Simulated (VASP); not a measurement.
Crystal: BaCaS2.

```
Ca Ba S
1.0
     2.13736    1.23401    7.04183
    -2.13736    1.23401    7.04183
     0.00000   -2.46801    7.04183
Ca Ba S
1 1 2
Direct
  0.00000 0.00000 0.00000
  0.50000 0.50000 0.50000
  0.25909 0.25909 0.25909
  0.74091 0.74091 0.74091
```

Program: VASP 6.6.1. Alike in all runs: task single point; no spin polarisation; cell as given; k mesh 4 × 4 × 4; smearing gaussian 0.01 eV.

Order these runs on this cell by their pressure, lowest first.
A. level LDA; potentials or basis VASP PAW LDA potentials, release 64 (Ca_sv, Ba_sv, S); cutoff (eV) 500
B. level r2SCAN; potentials or basis VASP PAW PBE potentials, release 64 (Ca_sv, Ba_sv, S); cutoff (eV) 550
C. level PBEsol; potentials or basis VASP PAW PBE potentials, release 64 (Ca_sv, Ba_sv, S); cutoff (eV) 500

A (-3.0 GPa), C (-1.4 GPa), B (0.5 GPa).

Caveats: all runs use coarse meshes; the PAW data sets were made with another functional, which shifts forces and pressure a little (at least some runs).

Wall-clock times with 4 atoms in the input: LDA single point, 86 s; PBEsol single point, 1.8 min; r2SCAN single point, 8.1 min. They ran on one MPI rank of Intel Xeon 8259CL. The times give a sense of scale, and aren't a controlled comparison. The hosts were shared with other jobs.
